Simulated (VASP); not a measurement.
# Ni3F2 (P-3m1) in VASP: a series of runs

Ni3F2 is run at these levels: PBE; tasks: single point, relaxation of cell and atoms.

Everything below comes from runs of VASP 6.6.1. Logs are shortened: lines on timing, memory, paths and dates and some standing lists are left out, and cuts for length are marked.

**1. The cell of the first run**

Symmetry: P-3m1, No. 164, trigonal system. The conventional cell has a = 3.319 Å, b = 3.319 Å, c = 5.165 Å, α = 90.00°, β = 90.00°, γ = 120.00°. Ni (site symmetry -3m) has 6 F at 2.30 Å and 6 Ni at 2.65 Å within 3.0 Å. Within 2.7 Å of Ni (site symmetry 3m) lie 4 F at 2.00 to 2.07 Å and 6 Ni at 2.43 to 2.65 Å. F (site symmetry 3m) has 7 Ni at 2.00 to 2.30 Å within 2.6 Å.

**2. Single point, PBE, collinear spin, ferromagnetic start**

File INCAR:

```
PREC = Accurate
ENCUT = 520
EDIFF = 1E-7
ISMEAR = 0
SIGMA = 0.1
LREAL = False
LASPH = True
NELM = 150
ALGO = Normal
ISIF = 2
LWAVE = False
LCHARG = False
ISPIN = 2
MAGMOM = 2 2 2 0 0
LORBIT = 11
LMAXMIX = 4
GGA = PE
NBANDS = 34
```

File KPOINTS:

```
regular mesh
0
Gamma
  6 6 4
```

File POSCAR:

```
Ni3F2
1.0
    3.3194695048      0.0000000000      0.0000000000
   -1.6597347524      2.8747449182      0.0000000000
    0.0000000000      0.0000000000      5.1645553462
Ni F
3 2
Direct
    0.0000000000      0.0000000000      0.0000000000
    0.3333333333      0.6666666667      0.6450000000
    0.6666666667      0.3333333333      0.3550000000
    0.3333333333      0.6666666667      0.2450000000
    0.6666666667      0.3333333333      0.7550000000
```

Potentials or basis: VASP PAW PBE potentials, release 64 (Ni, F).

Command:

```console
cat potpaw_PBE.64/Ni/POTCAR potpaw_PBE.64/F/POTCAR > POTCAR
mpirun -np 1 vasp_std > vasp.out
```

OUTCAR:

```text
PREC = Accurate
   ENCUT = 520
   EDIFF = 1E-7
   ISMEAR = 0
   LREAL = False
   LASPH = True
   NELM = 150
   ISIF = 2
   ISPIN = 2
   LORBIT = 11
   GGA = PE

 ion  position               nearest neighbor table
   1  0.000  0.000  0.000-   4 2.30   5 2.30   4 2.30   5 2.30   5 2.30   4 2.30   2 2.65   3 2.65
                             2 2.65   3 2.65   2 2.65   3 2.65
   2  0.333  0.667  0.645-   5 2.00   5 2.00   5 2.00   4 2.07   3 2.43   3 2.43   3 2.43   1 2.65
                             1 2.65   1 2.65
   3  0.667  0.333  0.355-   4 2.00   4 2.00   4 2.00   5 2.07   2 2.43   2 2.43   2 2.43   1 2.65
                             1 2.65   1 2.65
   4  0.333  0.667  0.245-   3 2.00   3 2.00   3 2.00   2 2.07   1 2.30   1 2.30   1 2.30
   5  0.667  0.333  0.755-   2 2.00   2 2.00   2 2.00   3 2.07   1 2.30   1 2.30   1 2.30

  LATTYP: Found a hexagonal cell.
 ALAT       =     3.3194695048
 C/A-ratio  =     1.5558375634

  Lattice vectors:

 A1 = (   3.3194695048,   0.0000000000,   0.0000000000)
 A2 = (  -1.6597347524,   2.8747449182,   0.0000000000)
 A3 = (   0.0000000000,   0.0000000000,   5.1645553462)

Analysis of symmetry for initial positions (statically):
=====================================================================
 Subroutine PRICEL returns:
 Original cell was already a primitive cell.

 Routine SETGRP: Setting up the symmetry group for a
 hexagonal supercell.

 Subroutine GETGRP returns: Found 12 space group operations
 (whereof 12 operations were pure point group operations)
 out of a pool of 24 trial point group operations.

The static configuration has the point symmetry D_3d.

Analysis of symmetry for dynamics (positions and initial velocities):
=====================================================================
 Subroutine PRICEL returns:
 Original cell was already a primitive cell.

 Routine SETGRP: Setting up the symmetry group for a
 hexagonal supercell.

 Subroutine GETGRP returns: Found 12 space group operations
 (whereof 12 operations were pure point group operations)
 out of a pool of 24 trial point group operations.

The dynamic configuration has the point symmetry D_3d.

Analysis of structural, dynamic, and magnetic symmetry:
=====================================================================
 Subroutine PRICEL returns:
 Original cell was already a primitive cell.

[... 139 lines left out ...]
   AEXX    =    0.0000 exact exchange contribution
   IVDW    =     0    specifies the selected vdW correction
   LEPSILON=     F    determine dielectric tensor
   LRPA    =     F    only Hartree local field effects (RPA)
 spin polarized calculation
 Gauss-broadening in eV      SIGMA  =   0.10
  energy-cutoff  :      520.00
  volume of cell :       49.28
 maximum number of plane-waves:      1345
 NGX is ok and might be reduce to    28

 number of electron      43.9999996 magnetization       2.8975150

 Free energy of the ion-electron system (eV)
  ---------------------------------------------------
  ext. energy  EPLUGINS =         0.00000000
  ---------------------------------------------------
  free energy    TOTEN  =       -18.37341119 eV

  energy without entropy =      -18.33346528  energy(sigma->0) =      -18.35343824

 E-fermi :   8.2577     XC(G=0): -12.4638

 val. band max:        8.2567602868   @ k =   0.0000   0.0000   0.5000
 cond. band min:       8.2594123291   @ k =   0.3333   0.3333   0.0000
 fundamental gap:      0.0026520423
 Fermi energy:         8.2576571842

 spin component 1

 k-point     1 :       0.0000    0.0000    0.0000
  band No.  band energies     occupation
      1     -18.4013      1.00000
      2     -18.1103      1.00000
      3      -1.2743      1.00000
      4      -0.2575      1.00000
      5      -0.2575      1.00000
      6      -0.0970      1.00000
[... 877 lines left out ...]
     33      23.5337      0.00000
     34      23.9888      0.00000
 Fermi energy:         8.2576571842

 spin component 2

 k-point     1 :       0.0000    0.0000    0.0000
  band No.  band energies     occupation
      1     -18.2605      1.00000
      2     -17.9634      1.00000
      3      -1.1947      1.00000
      4      -0.0421      1.00000
      5      -0.0421      1.00000
      6       0.1370      1.00000
[... 877 lines left out ...]
     33      23.7543      0.00000
     34      24.1592      0.00000

------------------------ aborting loop because EDIFF is reached ----------------------------------------

  FORCE on cell =-STRESS in cart. coord.  units (eV):
  Direction    XX          YY          ZZ          XY          YZ          ZX
  --------------------------------------------------------------------------------------
  -------------------------------------------------------------------------------------
  Total       10.8272142     10.8272142     10.8620624      0.0000000      0.0000000      0.0000000
  in kB      351.9867989    351.9867989    353.1196943      0.0000000      0.0000000      0.0000000
  external PRESSURE =     352.3644307 kB  Pullay stress =       0.0000000 kB

 VOLUME and BASIS-vectors are now :
 -----------------------------------------------------------------------------
  energy-cutoff  :      520.00
  volume of cell :       49.28
      direct lattice vectors                 reciprocal lattice vectors
     3.319469505  0.000000000  0.000000000     0.301252956  0.173928475  0.000000000
    -1.659734752  2.874744918  0.000000000     0.000000000  0.347856950  0.000000000
     0.000000000  0.000000000  5.164555346     0.000000000  0.000000000  0.193627512

 POSITION                                       TOTAL-FORCE (eV/Angst)
 -----------------------------------------------------------------------------------
      0.00000      0.00000      0.00000        -0.000000      0.000000      0.000000
     -0.00000      1.91650      3.33114         0.000000     -0.000000      0.552999
      1.65973      0.95825      1.83342        -0.000000      0.000000     -0.552999
     -0.00000      1.91650      1.26532        -0.000000      0.000000     -1.936478
      1.65973      0.95825      3.89924         0.000000     -0.000000      1.936478
 -----------------------------------------------------------------------------------
    total drift:                                0.000000      0.000000     -0.000000

  FREE ENERGIE OF THE ION-ELECTRON SYSTEM (eV)
  ---------------------------------------------------
  free  energy   TOTEN  =       -18.3734111944 eV

  energy  without entropy=      -18.3334652810  energy(sigma->0) =      -18.35343824

 total charge

# of ion       s       p       d       tot
------------------------------------------
    1        0.315   0.219   8.480   9.015
    2        0.372   0.383   8.497   9.252
    3        0.372   0.383   8.497   9.252
    4        1.773   4.311   0.000   6.084
    5        1.773   4.311   0.000   6.084
--------------------------------------------------
tot          4.605   9.607  25.475  39.687

 magnetization (x)

# of ion       s       p       d       tot
------------------------------------------
    1       -0.004  -0.005   0.919   0.910
    2       -0.003  -0.007   0.942   0.933
    3       -0.003  -0.007   0.942   0.933
    4        0.000   0.080   0.000   0.080
    5        0.000   0.080   0.000   0.080
--------------------------------------------------
tot         -0.009   0.141   2.803   2.935
```

OSZICAR:

```text
N       E                     dE             d eps       ncg     rms          rms(c)
DAV:   1     0.417603183922E+03    0.41760E+03   -0.20361E+04  3304   0.177E+03
DAV:   2     0.263941561117E+02   -0.39121E+03   -0.36001E+03  3318   0.397E+02
DAV:   3    -0.186095945533E+02   -0.45004E+02   -0.42835E+02  3528   0.148E+02
[... 11 lines left out ...]
DAV:  15    -0.183734044338E+02    0.52328E-04   -0.28592E-04  5248   0.179E-01    0.552E-02
DAV:  16    -0.183734121449E+02   -0.77111E-05   -0.69570E-05  4366   0.721E-02    0.172E-02
DAV:  17    -0.183734116337E+02    0.51118E-06   -0.60636E-06  3928   0.261E-02    0.136E-02
DAV:  18    -0.183734111347E+02    0.49901E-06   -0.34960E-06  3876   0.140E-02    0.643E-03
DAV:  19    -0.183734111944E+02   -0.59647E-07   -0.82330E-07  2678   0.880E-03
   1 F= -.18373411E+02 E0= -.18353438E+02  d E =-.399459E-01  mag=     2.8975
```

Run time: 2.7 min. Hardware: 1 thread of Intel Xeon 6975P-C (Granite Rapids), shared host; peak memory 0.23 GiB.

What came out:

```
Free energy                                           : -18.3734 eV
Pressure                                              : 35.2 GPa
Largest force                                         : 1.936 eV/Å
Net moment                                            : 2.90 μB per cell
Site moments                                          : Ni +0.91, +0.93 (each value once); F +0.08 μB
Valence electrons inside the program's atomic spheres : Ni 9.02, 9.25 (each value once); F 6.08
```

Forces in eV/Å, atoms in the order of the input:
```
Ni   0.000  0.000  0.000
Ni   0.000  0.000  0.553
Ni   0.000  0.000 -0.553
F    0.000  0.000 -1.936
F    0.000  0.000  1.936
```

Caveat: the k points lie up to 0.36 Å⁻¹ apart; forces of over 1 eV/Å act on the atoms, so gaps and moduli don't describe the material at rest.

**3. Single point, PBE, collinear spin, ferromagnetic start**

This run uses another cell than the first one, of 12.22 Å³/atom.

File INCAR:

```
PREC     = Accurate       # precision mode
ENCUT    = 520            # plane-wave cutoff, eV
EDIFF    = 1E-6           # SCF threshold, eV
ISMEAR   = 0              # smearing method
SIGMA    = 0.1            # smearing width, eV
LREAL    = F              # projectors in reciprocal space
LASPH    = T              # aspherical terms in the spheres
NELM     = 150            # most SCF steps
ALGO     = Normal         # electronic algorithm
ISIF     = 2              # what is computed and relaxed
LWAVE    = F              # write WAVECAR
LCHARG   = T              # write CHGCAR
ISPIN    = 2              # spin polarisation
MAGMOM   = 1 1.02 1.02 0 0 # initial moments
LORBIT   = 11             # projections on sites
LMAXMIX  = 4              # l up to which the mixer works
GGA      = PE             # functional
LELF     = T              # ELF
LVHAR    = T            
NBANDS   = 34             # bands
```

File KPOINTS:

```
Automatic mesh
0
Gamma
  6 6 4
```

File POSCAR:

```
Ni3F2
1.0
    2.7385978244      0.0000000000      0.0000000000
   -1.3692989122      2.3716952867      0.0000000000
    0.0000000000      0.0000000000      9.4038665225
Ni F
3 2
Direct
    0.0000000000      0.0000000000      0.0000000000
    0.3333333333      0.6666666667      0.5948266275
    0.6666666667      0.3333333333      0.4051733725
    0.3333333333      0.6666666667      0.1361481344
    0.6666666667      0.3333333333      0.8638518656
```

Potentials or basis: VASP PAW PBE potentials, release 64 (Ni, F).

Command:

```console
cat potpaw_PBE.64/Ni/POTCAR potpaw_PBE.64/F/POTCAR > POTCAR
mpirun -np 1 vasp_std > vasp.out
```

Wall time 3.4 min (1 thread of Intel Xeon 6975P-C (Granite Rapids), shared host); peak memory 0.22 GiB.

Results (log left out):

| Item | Value |
| --- | --- |
| Free energy | -22.6525 eV |
| Pressure | 0.1 GPa |
| Largest force | 0.059 eV/Å |
| Net moment | 3.11 μB per cell |
| Site moments | Ni +1.48, +0.71 (each value once); F +0.13 μB |
| Valence electrons inside the program's atomic spheres | Ni 8.99, 9.04 (each value once); F 6.06 |

Forces in eV/Å, atoms in the order of the input:
```
Ni   0.000  0.000  0.000
Ni   0.000  0.000  0.001
Ni   0.000  0.000 -0.001
F    0.000  0.000  0.059
F    0.000  0.000 -0.059
```

Stress tensor (GPa, compression positive):
```
 0.24  0.00  0.00
 0.00  0.24  0.00
 0.00  0.00 -0.11
```

Levels at points of the mesh, in eV from the Fermi level:
Spin up:
```
           k point  band 21  band 22  band 23  band 24  band 25  band 26  band 27  band 28
(0.00, 0.00, 0.00)    -1.01    -1.01    -0.70    -0.70    -0.21     1.15     4.38     7.32
(0.50, 0.00, 0.00)    -0.72    -0.70    -0.57     1.19     2.24     5.55     5.73     6.26
(0.00, 0.00, 0.50)    -1.01    -1.01    -0.74    -0.70    -0.70     2.68     2.95     8.09
(0.50, 0.00, 0.50)    -0.72    -0.70    -0.57     1.12     2.28     5.52     5.75     6.43
```
Spin down:
| k point | band 18 | band 19 | band 20 | band 21 | band 22 | band 23 | band 24 | band 25 |
| --- | --- | --- | --- | --- | --- | --- | --- | --- |
| (0.00, 0.00, 0.00) | -0.78 | -0.42 | -0.42 | 0.09 | 0.09 | 0.10 | 0.30 | 0.30 |
| (0.50, 0.00, 0.00) | -0.42 | -0.07 | 0.01 | 0.32 | 0.34 | 0.44 | 1.38 | 2.44 |
| (0.00, 0.00, 0.50) | -0.75 | -0.42 | -0.42 | -0.41 | 0.08 | 0.08 | 0.30 | 0.30 |
| (0.50, 0.00, 0.50) | -0.41 | -0.06 | 0.01 | 0.35 | 0.41 | 0.42 | 1.26 | 2.50 |

Caveat: the k points lie up to 0.44 Å⁻¹ apart. With open d or f shells a metallic result of PBE can be an artefact of self-interaction; +U or a hybrid may open a gap.

**4. Relaxation of cell and atoms, PBE, collinear spin, ferromagnetic start**

File INCAR:

```
SYSTEM = Ni3F2
ALGO = Normal ; EDIFF = 1E-6
EDIFFG = -0.04 ; ENCUT = 600
GGA = PE ; IBRION = 2
ISIF = 3 ; ISMEAR = 0
ISPIN = 2 ; LASPH = .True.
LCHARG = .False. ; LMAXMIX = 4
LORBIT = 11 ; LREAL = .False.
LWAVE = .False. ; MAGMOM = 1 1.02 1.02 0 0
NELM = 150 ; NSW = 90
PREC = Accurate ; SIGMA = 0.1
```

File KPOINTS:

```
k-points
0
Gamma
  6 6 4
  0 0 0
```

File POSCAR:

```
Ni3F2
1.0
    3.3194695048      0.0000000000      0.0000000000
   -1.6597347524      2.8747449182      0.0000000000
    0.0000000000      0.0000000000      5.1645553462
Ni F
3 2
Direct
    0.0000000000      0.0000000000      0.0000000000
    0.3333333333      0.6666666667      0.6450000000
    0.6666666667      0.3333333333      0.3550000000
    0.3333333333      0.6666666667      0.2450000000
    0.6666666667      0.3333333333      0.7550000000
```

Command:

```console
cat potpaw_PBE.64/Ni/POTCAR potpaw_PBE.64/F/POTCAR > POTCAR
mpirun -np 1 vasp_std > vasp.out
```

Wall time 40 min (1 thread of Intel Xeon 6975P-C (Granite Rapids), shared host); peak memory 0.24 GiB.

It converged, with:

- Free energy: -21.6834 eV
- Relaxed volume: 11.78 Å³/atom
- Relaxed cell: a = 3.091 Å, b = 3.091 Å, c = 7.120 Å, α = 90.00°, β = 90.00°, γ = 120.00°
- Space group after relaxing (to 0.1 Å): P-3m1 (No. 164)
- Energy gained by relaxing: 661.1 meV/atom
- Ionic steps: 28
- Pressure after relaxing: 0.0 GPa
- Largest force after relaxing: 0.027 eV/Å
- Net moment: 3.08 μB per cell
- Site moments: Ni +1.38, +0.76 (each value once); F +0.09 μB
- Valence electrons inside the program's atomic spheres: Ni 8.92, 9.07 (each value once); F 6.09

Forces in eV/Å, atoms in the order of the input:
```
Ni   0.000  0.000  0.000
Ni   0.000  0.000  0.027
Ni   0.000  0.000 -0.027
F    0.000  0.000  0.011
F    0.000  0.000 -0.011
```

Stress tensor (GPa, compression positive):
```
-0.01  0.00  0.00
 0.00 -0.01  0.00
 0.00  0.00  0.16
```

The path:
```tsv
step	energy change (eV)	largest force (eV/Å)	pressure (GPa)	volume (Å³)
1	0.0000	1.9355	35.11	49.28
2	-1.1997	0.6460	-6.02	66.35
3	-1.2693	0.8442	-0.83	62.00
4	-1.2697	0.8292	-1.13	62.28
5	-1.3681	0.9153	-1.36	61.99
6	-1.7385	1.0409	-1.66	61.09
7	-2.5754	0.9541	-0.31	59.17
8	-1.0896	4.2107	35.37	54.87
9	-2.8252	0.6770	2.47	58.38
10	-2.8680	0.4762	5.61	57.74
11	-2.9286	0.7368	4.98	58.74
12	-2.9499	1.0550	4.59	59.92
13	-3.0351	0.8149	1.22	61.46
14	-3.0897	0.4160	-4.23	64.33
15	-3.1629	0.2882	-3.68	63.78
16	-3.2347	0.2510	-2.69	62.77
17	-3.2416	0.4726	-2.20	62.32
18	-3.2725	0.4138	-0.09	60.77
19	-3.2813	0.3433	2.14	59.32
20	-3.2968	0.1402	0.69	59.32
21	-3.2973	0.1319	0.39	59.32
22	-3.3002	0.0908	-0.21	59.52
23	-3.3013	0.0304	-1.13	59.86
24	-3.3014	0.0431	-0.94	59.77
25	-3.3032	0.0366	-0.42	59.52
26	-3.3035	0.0999	-0.05	59.33
27	-3.3043	0.0820	-0.06	59.23
28	-3.3057	0.0272	0.05	58.91
```

Final structure:
```
Ni F
1.0
     3.09096    0.00000    0.00000
    -1.54548    2.67685    0.00000
     0.00000    0.00000    7.12047
Ni F
3 2
Cartesian
  0.0000 0.0000 0.0000
  0.0000 1.7846 4.2718
  1.5455 0.8923 2.8487
  0.0000 1.7846 1.0396
  1.5455 0.8923 6.0809
```

Levels at points of the mesh, in eV from the Fermi level:
Spin up:
```tsv
k point	band 22	band 23	band 24	band 25	band 26	band 27
(0.00, 0.00, 0.00)	-0.68	-0.67	-0.67	1.03	1.65	8.09
(0.50, 0.00, 0.00)	-0.73	-0.63	1.12	1.51	5.25	5.44
(0.00, 0.00, 0.50)	-0.71	-0.65	-0.65	-0.64	4.05	5.39
(0.50, 0.00, 0.50)	-0.69	-0.64	0.87	1.62	4.85	5.55
```
Spin down:
```tsv
k point	band 18	band 19	band 20	band 21	band 22	band 23	band 24	band 25
(0.00, 0.00, 0.00)	-0.48	-0.18	-0.18	0.39	0.39	0.56	0.56	1.22
(0.50, 0.00, 0.00)	-0.50	-0.43	-0.12	-0.02	0.34	0.61	1.45	1.87
(0.00, 0.00, 0.50)	-0.36	-0.28	-0.09	-0.09	0.27	0.27	0.62	0.62
(0.50, 0.00, 0.50)	-0.51	-0.40	-0.19	0.21	0.37	0.56	1.10	2.04
```

Caveat: the k points lie up to 0.39 Å⁻¹ apart in the final cell; the volume moved by over 15 % at a fixed basis, so the end points are rough.

**5. Summary**

```csv
task,cell,cutoff (eV),gap on the mesh (eV),pressure (GPa),moment (μB),largest force (eV/Å)
single point,"a = 3.319, b = 3.319, c = 5.165 Å, angles 90.0, 90.0, 120.0°, 5 atoms, atomic positions A",520,none,35.2,2.90,1.94
single point,"a = 2.739, b = 2.739, c = 9.404 Å, angles 90.0, 90.0, 120.0°, 5 atoms, atomic positions B",520,none,0.1,3.11,0.06
relaxation of cell and atoms,"relaxed from a = 3.319, b = 3.319, c = 5.165 Å, angles 90.0, 90.0, 120.0°, 5 atoms, atomic positions A",600,none,0.0,3.08,0.03
```

Alike in all rows: level PBE; potentials or basis VASP PAW PBE potentials, release 64 (Ni, F); spin collinear, ferromagnetic start; k mesh 6 × 6 × 4; smearing gaussian 0.1 eV.

Caveats: all runs use coarse meshes; forces of over 1 eV/Å act on the atoms, so gaps and moduli don't describe the material at rest (at least some runs); the volume moved by over 15 % at a fixed basis, so the end points are rough (at least some runs).

Total energies depend on the potentials used, so only differences within one code and one set of settings carry meaning.

The gap in the log of VASP goes by the Fermi energy; the results here count the filled bands.